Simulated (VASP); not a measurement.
# Ta2S (P4/mmm) in VASP: notebook

Ta2S is run at these levels: PBE; tasks: single point, relaxation of cell and atoms.

Everything below comes from runs of VASP 6.6.1. Logs are shortened: lines on timing, memory, paths and dates and some standing lists are left out, and cuts for length are marked.

## Step 1: The cell of the first run

It takes space group P4/mmm (No. 123, tetragonal). The conventional cell has a = 2.805 Å, b = 2.805 Å, c = 7.534 Å, α = 90.00°, β = 90.00°, γ = 90.00°. Within 3.1 Å of Ta (site symmetry 4mm) lie 1 S at 2.37 Å and 5 Ta at 2.80 Å. S (site symmetry 4/mmm) has 2 Ta at 2.37 Å and 4 S at 2.80 Å within 3.1 Å.

The cell was generated, and may not be a known phase.

## Step 2: Single point, PBE

The input, INCAR:

```
PREC = Accurate ; ENCUT = 520
EDIFF = 1E-6 ; ISMEAR = 0
SIGMA = 0.1 ; LREAL = F
LASPH = T ; NELM = 80
ALGO = Normal ; ISIF = 2
LWAVE = F ; LCHARG = F
GGA = PE ; NBANDS = 21
```

The input, KPOINTS:

```
regular mesh
0
Gamma
  16 16 6
```

The input, POSCAR:

```
Ta2S
1.0
    2.8048096770      0.0000000000      0.0000000000
    0.0000000000      2.8048096770      0.0000000000
    0.0000000000      0.0000000000      7.5337182083
Ta S
2 1
Direct
    0.5000000000      0.5000000000      0.1859259143
    0.5000000000      0.5000000000      0.8140740857
    0.5000000000      0.5000000000      0.5000000000
```

Potentials or basis: VASP PAW PBE potentials, release 64 (Ta_pv, S).

The run is started by

```console
$ cat potpaw_PBE.64/Ta_pv/POTCAR potpaw_PBE.64/S/POTCAR > POTCAR
$ mpirun -np 1 vasp_std > vasp.out
```

OUTCAR:

```text
PREC = Accurate
   ENCUT = 520
   EDIFF = 1E-6
   ISMEAR = 0
   LREAL = F
   LASPH = T
   NELM = 80
   ISIF = 2
   GGA = PE

 ion  position               nearest neighbor table
   1  0.500  0.500  0.186-   3 2.37   2 2.80
   2  0.500  0.500  0.814-   3 2.37   1 2.80
   3  0.500  0.500  0.500-   1 2.37   2 2.37

  LATTYP: Found a simple tetragonal cell.
 ALAT       =     2.8048096770
 C/A-ratio  =     2.6859997917

  Lattice vectors:

 A1 = (   2.8048096770,   0.0000000000,   0.0000000000)
 A2 = (   0.0000000000,   2.8048096770,   0.0000000000)
 A3 = (   0.0000000000,   0.0000000000,   7.5337182083)

Analysis of symmetry for initial positions (statically):
=====================================================================
 Subroutine PRICEL returns:
 Original cell was already a primitive cell.

 Routine SETGRP: Setting up the symmetry group for a
 simple tetragonal supercell.

 Subroutine GETGRP returns: Found 16 space group operations
 (whereof 16 operations were pure point group operations)
 out of a pool of 16 trial point group operations.

The static configuration has the point symmetry D_4h.

Analysis of symmetry for dynamics (positions and initial velocities):
=====================================================================
 Subroutine PRICEL returns:
 Original cell was already a primitive cell.

 Routine SETGRP: Setting up the symmetry group for a
 simple tetragonal supercell.

 Subroutine GETGRP returns: Found 16 space group operations
 (whereof 16 operations were pure point group operations)
 out of a pool of 16 trial point group operations.

The dynamic configuration has the point symmetry D_4h.

 Subroutine INISYM returns: Found 16 space group operations
 (whereof 16 operations are pure point group operations),
 and found     1 'primitive' translations

----------------------------------------------------------------------------------------

                                     Primitive cell

  volume of cell :      59.2674

  direct lattice vectors                    reciprocal lattice vectors
     2.804809677  0.000000000  0.000000000     0.356530430  0.000000000  0.000000000
     0.000000000  2.804809677  0.000000000     0.000000000  0.356530430  0.000000000
     0.000000000  0.000000000  7.533718208     0.000000000  0.000000000  0.132736581

  length of vectors
     2.804809677  2.804809677  7.533718208     0.356530430  0.356530430  0.132736581

  position of ions in fractional coordinates (direct lattice)
     0.500000000  0.500000000  0.185925914
     0.500000000  0.500000000  0.814074086
     0.500000000  0.500000000  0.500000000

  ion indices of the primitive-cell ions
   primitive index   ion index
                 1           1
                 2           2
                 3           3

----------------------------------------------------------------------------------------

 KPOINTS: regular mesh

Automatic generation of k-mesh.
 Grid dimensions read from file:
 generate k-points for:   16   16    6

 Generating k-lattice:

  Cartesian coordinates                     Fractional coordinates (reciprocal lattice)
     0.022283152  0.000000000  0.000000000     0.062500000  0.000000000  0.000000000
     0.000000000  0.022283152  0.000000000     0.000000000  0.062500000  0.000000000
     0.000000000  0.000000000  0.022122764     0.000000000  0.000000000  0.166666667

  Length of vectors
     0.022283152  0.022283152  0.022122764

  Shift w.r.t. Gamma in fractional coordinates (k-lattice)
     0.000000000  0.000000000  0.000000000

 Subroutine IBZKPT returns following result:
 ===========================================

 Found    180 irreducible k-points:

 Following reciprocal coordinates:
            Coordinates               Weight
  0.000000  0.000000  0.000000      1.000000
  0.062500  0.000000  0.000000      4.000000
  0.125000  0.000000  0.000000      4.000000
  0.187500  0.000000  0.000000      4.000000
  0.250000  0.000000  0.000000      4.000000
  0.312500  0.000000  0.000000      4.000000
[... 16 lines left out ...]
  0.437500  0.125000  0.000000      8.000000
  0.500000  0.125000  0.000000      4.000000
 [... further k-points ...]
   k-points           NKPTS =    180   k-points in BZ     NKDIM =    180   number of bands    NBANDS=     21
   number of dos      NEDOS =    301   number of ions     NIONS =      3
   total plane-waves  NPLWV =  32256
   dimension x,y,z NGX =    24 NGY =   24 NGZ =   56
   dimension x,y,z NGXF=    48 NGYF=   48 NGZF=  112
   ions per type =               2   1
   NGX,Y,Z   is equivalent  to a cutoff of  14.23, 14.23, 12.36 a.u.
   NGXF,Y,Z  is equivalent  to a cutoff of  28.45, 28.45, 24.71 a.u.
 SYSTEM =  unknown system
   PREC   = accura    normal or accurate (medium, high low for compatibility)
   ISTART =      0    job   : 0-new  1-cont  2-samecut
   ICHARG =      2    charge: 1-file 2-atom 10-const
   ISPIN  =      1    spin polarized calculation?
   LNONCOLLINEAR =      F non collinear calculations
   LSORBIT =      F    spin-orbit coupling
   LASPH  =      T    aspherical Exc in radial PAW
   ENCUT  =  520.0 eV  38.22 Ry    6.18 a.u.   5.22  5.22 14.01*2*pi/ulx,y,z
   NELM   =     80;   NELMIN=  2; NELMDL= -5     # of ELM steps
   EDIFF  = 0.1E-05   stopping-criterion for ELM
   LREAL  =      F    real-space projection
   EDIFFG = 0.1E-04   stopping-criterion for IOM
   NSW    =      0    number of steps for IOM
   IBRION =     -1    ionic relax: 0-MD 1-quasi-New 2-CG
   NFREE  =      0    steps in history (QN), initial steepest desc. (CG)
   ISIF   =      2    stress and relaxation
   ISYM   =      2    0-nonsym 1-usesym 2-fastsym
   POTIM  = 0.5000    time-step for ionic-motion
   TEBEG  =    0.0;   TEEND  =   0.0 temperature during run
   PSTRESS=    0.0 pullay stress
   NELECT =      28.0000    total number of electrons
   NUPDOWN=      -1.0000    fix difference up-down
   EMIN   =  10.00;   EMAX   =-10.00  energy-range for DOS
   EFERMI =   0.00;   METHOD = LEGACY
   ISMEAR =     0;   SIGMA  =   0.10  broadening in eV -4-tet -1-fermi 0-gaus
   EFERMI_NEDOS =   21; number of points for ismear=-14 and -15
   IALGO  =     38    algorithm
   IMIX   =      4    mixing-type and parameters
     AMIX     =   0.40;   BMIX     =  1.00
     AMIX_MAG =   1.60;   BMIX_MAG =  1.00
  volume/ion in A,a.u.               =      19.76       133.32
  Fermi-wavevector in a.u.,A,eV,Ry     =   1.275035  2.409467 22.119187  1.625714
  Thomas-Fermi vector in A             =   2.407770
   LORBIT       =      0    0 simple, 1 ext, 2 COOP (PROOUT), +10 PAW based schemes
   GGA     = PE    functional components
   LHFCALC =     F    Hartree Fock is set to
   AEXX    =    0.0000 exact exchange contribution
   IVDW    =     0    specifies the selected vdW correction
   LEPSILON=     F    determine dielectric tensor
   LRPA    =     F    only Hartree local field effects (RPA)
 non-spin polarized calculation
 Gauss-broadening in eV      SIGMA  =   0.10
  energy-cutoff  :      520.00
  volume of cell :       59.27
 maximum number of plane-waves:      1620
 NGX is ok and might be reduce to    24
   NGX = 11   NGY = 11   NGZ = 29

 number of electron      28.0000003 magnetization

 Free energy of the ion-electron system (eV)
  ---------------------------------------------------
  ext. energy  EPLUGINS =         0.00000000
  ---------------------------------------------------
  free energy    TOTEN  =       -25.51031021 eV

  energy without entropy =      -25.49924816  energy(sigma->0) =      -25.50477919

 E-fermi :   5.2022     XC(G=0): -11.3717

 val. band max:        5.2006408318   @ k =   0.3125   0.1875   0.1667
 cond. band min:       5.2113876363   @ k =   0.0000   0.0000   0.0000
 fundamental gap:      0.0107468045
 Fermi energy:         5.2021519046

 k-point     1 :       0.0000    0.0000    0.0000
  band No.  band energies     occupation
      1     -29.6133      2.00000
      2     -29.1275      2.00000
      3     -28.6322      2.00000
      4     -28.6322      2.00000
      5     -28.5889      2.00000
      6     -28.5889      2.00000
[... 13 lines left out ...]
     20       9.4684      0.00000
     21      10.7214      0.00000

 k-point     2 :       0.0625    0.0000    0.0000
  band No.  band energies     occupation
      1     -29.6089      2.00000
      2     -29.1239      2.00000
      3     -28.6704      2.00000
      4     -28.6290      2.00000
      5     -28.6262      2.00000
      6     -28.5858      2.00000
[... 13 lines left out ...]
     20       9.9501      0.00000
     21      10.5438      0.00000

 k-point     3 :       0.1250    0.0000    0.0000
  band No.  band energies     occupation
      1     -29.5963      2.00000
      2     -29.1136      2.00000
      3     -28.7781      2.00000
      4     -28.7314      2.00000
      5     -28.6200      2.00000
      6     -28.5770      2.00000
[... 13 lines left out ...]
     20      10.0866      0.00000
     21      10.3105      0.00000

 k-point     4 :       0.1875    0.0000    0.0000
  band No.  band energies     occupation
      1     -29.5774      2.00000
      2     -29.0981      2.00000
      3     -28.9363      2.00000
      4     -28.8858      2.00000
      5     -28.6064      2.00000
      6     -28.5638      2.00000
[... 13 lines left out ...]
     20       9.5137      0.00000
     21       9.7558      0.00000

 k-point     5 :       0.2500    0.0000    0.0000
  band No.  band energies     occupation
      1     -29.5549      2.00000
      2     -29.1184      2.00000
      3     -29.0830      2.00000
      4     -29.0606      2.00000
      5     -28.5904      2.00000
      6     -28.5482      2.00000
[... 13 lines left out ...]
     20       9.1530      0.00000
     21       9.4164      0.00000
[... 382 lines left out ...]
     20       8.2669      0.00000
     21       8.6694      0.00000

 k-point    22 :       0.3750    0.1250    0.0000
  band No.  band energies     occupation
      1     -29.4973      2.00000
      2     -29.4261      2.00000
      3     -29.3659      2.00000
      4     -29.0317      2.00000
      5     -28.7010      2.00000
      6     -28.6564      2.00000
[... 13 lines left out ...]
     20       8.7717      0.00000
     21       8.9947      0.00000

 k-point    23 :       0.4375    0.1250    0.0000
  band No.  band energies     occupation
      1     -29.5224      2.00000
      2     -29.4843      2.00000
      3     -29.4601      2.00000
      4     -29.0213      2.00000
      5     -28.6911      2.00000
      6     -28.6468      2.00000
[... 13 lines left out ...]
     20       9.0536      0.00000
     21       9.9480      0.00000

 k-point    24 :       0.5000    0.1250    0.0000
  band No.  band energies     occupation
      1     -29.5558      2.00000
      2     -29.4928      2.00000
      3     -29.4799      2.00000
      4     -29.0176      2.00000
      5     -28.6877      2.00000
      6     -28.6434      2.00000
[... 13 lines left out ...]
     20       9.3473      0.00000
     21      10.3888      0.00000

 [... further k-points ...]

------------------------ aborting loop because EDIFF is reached ----------------------------------------

  FORCE on cell =-STRESS in cart. coord.  units (eV):
  Direction    XX          YY          ZZ          XY          YZ          ZX
  --------------------------------------------------------------------------------------
  -------------------------------------------------------------------------------------
  Total        0.0125576      0.0125576      0.0299186      0.0000000     -0.0000000      0.0000000
  in kB        0.3394696      0.3394696      0.8087903      0.0000000     -0.0000000      0.0000000
  external PRESSURE =       0.4959098 kB  Pullay stress =       0.0000000 kB

 VOLUME and BASIS-vectors are now :
 -----------------------------------------------------------------------------
  energy-cutoff  :      520.00
  volume of cell :       59.27
      direct lattice vectors                 reciprocal lattice vectors
     2.804809677  0.000000000  0.000000000     0.356530430  0.000000000  0.000000000
     0.000000000  2.804809677  0.000000000     0.000000000  0.356530430  0.000000000
     0.000000000  0.000000000  7.533718208     0.000000000  0.000000000  0.132736581

 POSITION                                       TOTAL-FORCE (eV/Angst)
 -----------------------------------------------------------------------------------
      1.40240      1.40240      1.40071        -0.000000      0.000000     -0.010564
      1.40240      1.40240      6.13300         0.000000     -0.000000      0.010564
      1.40240      1.40240      3.76686         0.000000      0.000000      0.000000
 -----------------------------------------------------------------------------------
    total drift:                                0.000000     -0.000000     -0.000000

  FREE ENERGIE OF THE ION-ELECTRON SYSTEM (eV)
  ---------------------------------------------------
  free  energy   TOTEN  =       -25.5103102139 eV

  energy  without entropy=      -25.4992481578  energy(sigma->0) =      -25.50477919
```

Run time: 5 min. Hardware: 1 thread of Intel Xeon 8259CL, shared host; peak memory 0.32 GiB.

What came out:

| Quantity | Value |
| --- | --- |
| Free energy | -25.5103 eV |
| Pressure | 0.0 GPa |
| Largest force | 0.011 eV/Å |
| Band gap on the k mesh | zero (bands 14 and 15 overlap by 1.73 eV) |

Forces in eV/Å, atoms in the order of the input:
```
Ta   0.000  0.000 -0.011
Ta   0.000  0.000  0.011
S    0.000  0.000  0.000
```

Caveat: spin-orbit coupling is left out, which moves the levels of the heavy elements.

(Part 1 of 2 ends here.)
